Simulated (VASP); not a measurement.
# PmS2 (Fm-3m) in VASP: single point with PBE

Aim: the single point of PmS2 with PBE.

Everything below comes from runs of VASP 6.6.1. Logs are shortened: lines on timing, memory, paths and dates and some standing lists are left out, and cuts for length are marked.

## 1. The cell of the first run

It takes space group Fm-3m (No. 225, cubic). Conventional cell: a = 6.714 Å, b = 6.714 Å, c = 6.714 Å, α = 90.00°, β = 90.00°, γ = 90.00°. Pm (site symmetry m-3m) has 8 S at 2.91 Å within 3.8 Å. Within 3.8 Å of S (site symmetry -43m) lie 4 Pm at 2.91 Å and 6 S at 3.36 Å.

## 2. Single point, PBE, collinear spin, ferromagnetic start

File INCAR:

```
  PREC = Accurate
  ENCUT = 520
  EDIFF = 1E-7
  ISMEAR = 0
  SIGMA = 0.05
  LREAL = False
  LASPH = True
  NELM = 150
  ALGO = Normal
  ISIF = 2
  LWAVE = False
  LCHARG = False
  ISPIN = 2
  MAGMOM = 4 0 0
  LORBIT = 11
  LMAXMIX = 6
  GGA = PE
  NBANDS = 24
```

File KPOINTS:

```
Automatic mesh
0
Gamma
  10 10 10
```

File POSCAR:

```
PmS2
1.0
    0.0000000000      3.3571994393      3.3571994393
    3.3571994393      0.0000000000      3.3571994393
    3.3571994393      3.3571994393      0.0000000000
Pm S
1 2
Direct
    0.0000000000      0.0000000000      0.0000000000
    0.2500000000      0.2500000000      0.2500000000
    0.7500000000      0.7500000000      0.7500000000
```

Potentials or basis: VASP PAW PBE potentials, release 64 (Pm, S).

Run with:

```
> cat potpaw_PBE.64/Pm/POTCAR potpaw_PBE.64/S/POTCAR > POTCAR
> mpirun -np 1 vasp_std > vasp.out
```

OUTCAR:

```text
PREC = Accurate
   ENCUT = 520
   EDIFF = 1E-7
   ISMEAR = 0
   LREAL = False
   LASPH = True
   NELM = 150
   ISIF = 2
   ISPIN = 2
   LORBIT = 11
   GGA = PE

 ion  position               nearest neighbor table
   1  0.000  0.000  0.000-   3 2.91   3 2.91   3 2.91   2 2.91   2 2.91   2 2.91   3 2.91   2 2.91

   2  0.250  0.250  0.250-   1 2.91   1 2.91   1 2.91   1 2.91
   3  0.750  0.750  0.750-   1 2.91   1 2.91   1 2.91   1 2.91

  LATTYP: Found a face centered cubic cell.
 ALAT       =     6.7143988786

  Lattice vectors:

 A1 = (   0.0000000000,   3.3571994393,   3.3571994393)
 A2 = (   3.3571994393,   0.0000000000,   3.3571994393)
 A3 = (   3.3571994393,   3.3571994393,   0.0000000000)

Analysis of symmetry for initial positions (statically):
=====================================================================
 Subroutine PRICEL returns:
 Original cell was already a primitive cell.

 Routine SETGRP: Setting up the symmetry group for a
 face centered cubic supercell.

 Subroutine GETGRP returns: Found 48 space group operations
 (whereof 48 operations were pure point group operations)
 out of a pool of 48 trial point group operations.

The static configuration has the point symmetry O_h .

Analysis of symmetry for dynamics (positions and initial velocities):
=====================================================================
 Subroutine PRICEL returns:
 Original cell was already a primitive cell.

 Routine SETGRP: Setting up the symmetry group for a
 face centered cubic supercell.

 Subroutine GETGRP returns: Found 48 space group operations
 (whereof 48 operations were pure point group operations)
 out of a pool of 48 trial point group operations.

The dynamic configuration has the point symmetry O_h .

Analysis of structural, dynamic, and magnetic symmetry:
=====================================================================
 Subroutine PRICEL returns:
 Original cell was already a primitive cell.

 Routine SETGRP: Setting up the symmetry group for a
 face centered cubic supercell.

 Subroutine GETGRP returns: Found 48 space group operations
 (whereof 48 operations were pure point group operations)
 out of a pool of 48 trial point group operations.

The overall configuration has the point symmetry O_h .

 Subroutine INISYM returns: Found 48 space group operations
 (whereof 48 operations are pure point group operations),
 and found     1 'primitive' translations

[... 117 lines left out ...]
  volume/ion in A,a.u.               =      25.23       170.23
  Fermi-wavevector in a.u.,A,eV,Ry     =   1.161116  2.194191 18.343244  1.348190
  Thomas-Fermi vector in A             =   2.297691
   LORBIT       =     11    0 simple, 1 ext, 2 COOP (PROOUT), +10 PAW based schemes
   GGA     = PE    functional components
   LHFCALC =     F    Hartree Fock is set to
   AEXX    =    0.0000 exact exchange contribution
   IVDW    =     0    specifies the selected vdW correction
   LEPSILON=     F    determine dielectric tensor
   LRPA    =     F    only Hartree local field effects (RPA)
 spin polarized calculation
 Gauss-broadening in eV      SIGMA  =   0.05
  energy-cutoff  :      520.00
  volume of cell :       75.68
 maximum number of plane-waves:      2085
   NGX = 17   NGY = 17   NGZ = 17

 number of electron      26.9999998 magnetization       3.4907581

 Free energy of the ion-electron system (eV)
  ---------------------------------------------------
  ext. energy  EPLUGINS =         0.00000000
  ---------------------------------------------------
  free energy    TOTEN  =       -20.10010579 eV

  energy without entropy =      -20.08885078  energy(sigma->0) =      -20.09447829

 E-fermi :   3.7501     XC(G=0):  -9.4345

 val. band max:        3.7499193105   @ k =   0.2000   0.2000   0.0000
 cond. band min:       3.7504705033   @ k =  -0.4000   0.2000   0.0000
 fundamental gap:      0.0005511928
 Fermi energy:         3.7500959946

 spin component 1

 k-point     1 :       0.0000    0.0000    0.0000
  band No.  band energies     occupation
      1     -34.2366      1.00000
      2     -14.4621      1.00000
      3     -14.4621      1.00000
      4     -14.4621      1.00000
      5      -8.2052      1.00000
      6      -6.2792      1.00000
[... 637 lines left out ...]
     23       9.7159      0.00000
     24      10.0648      0.00000

 [... further k-points ...]

 spin component 2

 k-point     1 :       0.0000    0.0000    0.0000
  band No.  band energies     occupation
      1     -32.3457      1.00000
      2     -13.1338      1.00000
      3     -13.1338      1.00000
      4     -13.1338      1.00000
      5      -8.4676      1.00000
      6      -6.6138      1.00000
[... 637 lines left out ...]
     23      10.0858      0.00000
     24      10.4837      0.00000

 [... further k-points ...]
[... 5 lines left out ...]
  --------------------------------------------------------------------------------------
  -------------------------------------------------------------------------------------
  Total       -1.2382377     -1.2382377     -1.2382377      0.0000000      0.0000000     -0.0000000
  in kB      -26.2151999    -26.2151999    -26.2151999      0.0000000      0.0000000     -0.0000000
  external PRESSURE =     -26.2151999 kB  Pullay stress =       0.0000000 kB

 VOLUME and BASIS-vectors are now :
 -----------------------------------------------------------------------------
  energy-cutoff  :      520.00
  volume of cell :       75.68
      direct lattice vectors                 reciprocal lattice vectors
     0.000000000  3.357199439  3.357199439    -0.148933660  0.148933660  0.148933660
     3.357199439  0.000000000  3.357199439     0.148933660 -0.148933660  0.148933660
     3.357199439  3.357199439  0.000000000     0.148933660  0.148933660 -0.148933660

 POSITION                                       TOTAL-FORCE (eV/Angst)
 -----------------------------------------------------------------------------------
      0.00000      0.00000      0.00000         0.000000      0.000000      0.000000
      1.67860      1.67860      1.67860        -0.000000      0.000000      0.000000
      5.03580      5.03580      5.03580         0.000000     -0.000000     -0.000000
 -----------------------------------------------------------------------------------
    total drift:                               -0.000000      0.000000      0.000000

  FREE ENERGIE OF THE ION-ELECTRON SYSTEM (eV)
  ---------------------------------------------------
  free  energy   TOTEN  =       -20.1001057921 eV

  energy  without entropy=      -20.0888507809  energy(sigma->0) =      -20.09447829

 total charge

# of ion       s       p       d       f       tot
--------------------------------------------------
    1        2.001   5.575   0.426   4.204  12.206
    2        1.350   2.346   0.000   0.000   3.695
    3        1.350   2.346   0.000   0.000   3.695
--------------------------------------------------
tot          4.700  10.266   0.426   4.204  19.596

 magnetization (x)

# of ion       s       p       d       f       tot
--------------------------------------------------
    1       -0.014  -0.003   0.023   4.023   4.029
    2       -0.010  -0.211   0.000   0.000  -0.221
    3       -0.010  -0.211   0.000   0.000  -0.221
--------------------------------------------------
tot         -0.035  -0.424   0.023   4.023   3.587
```

OSZICAR:

```text
N       E                     dE             d eps       ncg     rms          rms(c)
DAV:   1     0.227135823281E+03    0.22714E+03   -0.11015E+04  4544   0.143E+03
DAV:   2     0.167951103553E+02   -0.21034E+03   -0.18379E+03  5376   0.271E+02
DAV:   3    -0.191741004888E+02   -0.35969E+02   -0.33760E+02  6232   0.116E+02
[... 17 lines left out ...]
DAV:  21    -0.201000976016E+02   -0.77931E-04   -0.74994E-05  6840   0.104E-01    0.859E-02
DAV:  22    -0.201001131094E+02   -0.15508E-04   -0.93321E-06  6360   0.308E-02    0.861E-02
DAV:  23    -0.201001055902E+02    0.75192E-05   -0.33073E-06  7072   0.260E-02    0.302E-02
DAV:  24    -0.201001056821E+02   -0.91982E-07   -0.17268E-06  7008   0.188E-02    0.816E-03
DAV:  25    -0.201001058584E+02   -0.17628E-06   -0.20686E-07  4872   0.370E-03    0.643E-03
DAV:  26    -0.201001057921E+02    0.66338E-07   -0.61943E-08  3936   0.356E-03
   1 F= -.20100106E+02 E0= -.20094478E+02  d E =-.112550E-01  mag=     3.4908
```

It took 3.5 min on 1 thread of Intel Xeon Platinum 8375C at 2.90GHz (Ice Lake), shared host; peak memory 0.33 GiB.

What came out:

```yaml
Free_energy: -20.1001 eV
Pressure: -2.6 GPa
Net_moment: 3.49 μB per cell
Site_moments: Pm +4.03; S -0.22 μB
Valence_electrons_inside_the_program's_atomic_spheres: Pm 12.21; S 3.69
```

Caveat: the magnetic or orbital state may not be the lowest; spin-orbit coupling is left out, which moves the levels of the heavy elements; without U or exact exchange the f levels are misplaced, which can close gaps and shift moments and volumes. The state reached can hang on the start; a lower one may exist.
